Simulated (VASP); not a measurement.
Input of a VASP 6.6.1 run:

INCAR

```
PREC = Accurate
ENCUT = 600
EDIFF = 1E-6
ISMEAR = 0
SIGMA = 0.02
LREAL = F
LASPH = T
NELM = 120
ALGO = Normal
ISIF = 2
LWAVE = F
LCHARG = T
GGA = PE
LELF = T
LVHAR = T
NBANDS = 11
GGA_COMPAT = F
```

KPOINTS

```
Automatic mesh
0
Gamma
  8 8 8
```

File POSCAR:

```
MgSe
1.0
    0.0000000000      2.7544736794      2.7544736794
    2.7544736794      0.0000000000      2.7544736794
    2.7544736794      2.7544736794      0.0000000000
Mg Se
1 1
Direct
    0.0000000000      0.0000000000      0.0000000000
    0.5000000000      0.5000000000      0.5000000000
```

Potentials or basis: VASP PAW PBE potentials, release 64 (Mg, Se).

Command:

```bash
$ cat potpaw_PBE.64/Mg/POTCAR potpaw_PBE.64/Se/POTCAR > POTCAR
$ mpirun -np 1 vasp_std > vasp.out
```

Task: Predict the pressure.

Result: -0.1 GPa.

Task: Predict the band gap on the k mesh.

Result: 1.75 eV, indirect (least direct gap 2.39 eV).

A k mesh can miss the band edges. A hybrid or GW would open this gap; PBE tends to underestimate it.

Time and hardware: the PBE single point behind this (2 atoms in its input) needed 16 s of wall time on one MPI rank of Intel Xeon 6975P-C (Granite Rapids). The host was shared with other jobs.
